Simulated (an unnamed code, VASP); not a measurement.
## Two plane-wave programs on In3Se

The input INCAR:

```
ALGO = Normal
EDIFF = 1E-7
ENCUT = 520
GGA = PS
ISIF = 2
ISMEAR = -1
LASPH = True
LCHARG = False
LREAL = False
LWAVE = False
NBANDS = 30
NELM = 100
PREC = Accurate
SIGMA = 0.1
```

Contents of KPOINTS:

```
k-points
0
Gamma
  3 4 4
```

Contents of POSCAR:

```
In3Se
1.0
    4.9316500000      0.0724800000      0.1000000000
    0.0724800000      4.7990500000     -0.0125800000
    0.1000000000     -0.0125800000      4.6306800000
In Se
3 1
Direct
    0.9811400000      0.4766200000      0.4776500000
    0.4907600000      0.0066200000      0.5331100000
    0.4889200000      0.5261900000      0.9926200000
    0.0081200000      0.0073100000      0.9822400000
```

Input for the unnamed code:

```yaml
crystal:
  lattice:
    - [4.93165, 0.07248, 0.1]
    - [0.07248, 4.79905, -0.01258]
    - [0.1, -0.01258, 4.63068]
  atoms:
    - { symbol: In, position: [0.98114, 0.47662, 0.47765] }
    - { symbol: In, position: [0.49076, 0.00662, 0.53311] }
    - { symbol: In, position: [0.48892, 0.52619, 0.99262] }
    - { symbol: Se, position: [0.00812, 0.00731, 0.98224] }
basis:
  ecutwfc: 540.0
  xc_grid: 2
kpoints:
  mp_grid:
    grid: [3, 4, 4]
hamiltonian:
  xc: pbesol
scf:
  convergence:
    dr2_threshold: 1.0e-09
  occupations:
    method: fermi_dirac
output:
  forces: true
  stress: true
```

Alike in both runs: task single point; functional PBEsol; k mesh 3 × 4 × 4; no spin polarisation.

|  | VASP | unnamed code |
| --- | --- | --- |
| version | VASP 6.6.1 | unnamed code |
| potentials or method | VASP PAW PBE potentials, release 64 (In_d, Se), cutoff 520 eV | plane waves, PAW |
| occupations | fermi-dirac, width 0.1 eV | fermi-dirac |
| valence electrons in the cell | 45 | 55 |

The unnamed code gave:

- pressure (GPa): -2.0
- traceless stress, the component that is largest in VASP (GPa): -0.37
- rms of the force components (eV/Å): 0.097

Problem. Estimate VASP's values.

Solution. Pressure (GPa): -2.0; traceless stress, the component that is largest in VASP (GPa): -0.37; rms of the force components (eV/Å): 0.098.

VASP's potentials were made for PBE, not for PBEsol. Atom by atom the forces differ by 0.001 eV/Å (rms over components). VASP's potentials hold 45 valence electrons a cell and the unnamed code's 55, so a difference there can come from the potentials and not from the codes. The unnamed code's warnings: stress scf threshold loose.

The k mesh is coarse, so the values compare programs but aren't converged.
